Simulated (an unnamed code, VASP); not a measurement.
# Pb: VASP beside the unnamed code

```
CELL_PARAMETERS angstrom
-3.07999 3.07999 1.68019
3.07999 -3.07999 1.68019
3.07999 3.07999 -1.68019
ATOMIC_POSITIONS crystal
Pb 0.00000 0.00000 0.00000
Pb 0.75000 0.25000 0.50000
```

Alike in both runs: task relaxation of cell and atoms; functional PBEsol; k mesh 18 × 18 × 18; occupations gaussian, width 0.1 eV; no spin polarisation.

|  | VASP | unnamed code |
| --- | --- | --- |
| version | VASP 6.6.1 | unnamed code |
| potentials or method | VASP PAW PBE potentials, release 64 (Pb_d) | scalar-relativistic, plane waves, PAW |
| plane-wave cutoff (eV) | 600 | 420 |
| valence electrons in the cell | 28 | 28 |

The unnamed code gave:

* gap on the k mesh at the Fermi level, each at its own relaxed structure (eV): none
* relaxed volume (Å³/atom): 31.18
* relaxed length of the cell vector where the two differ most in proportion (Å): 4.655

Task: Which values does VASP return?

Result: gap on the k mesh at the Fermi level, each at its own relaxed structure (eV): none; relaxed volume (Å³/atom): 31.16; relaxed length of the cell vector where the two differ most in proportion (Å): 4.654.

VASP's potentials were made for PBE, not for PBEsol. A gap of «none» marks a metal or a gap that the smearing closes.

Neither program's run includes spin-orbit coupling.
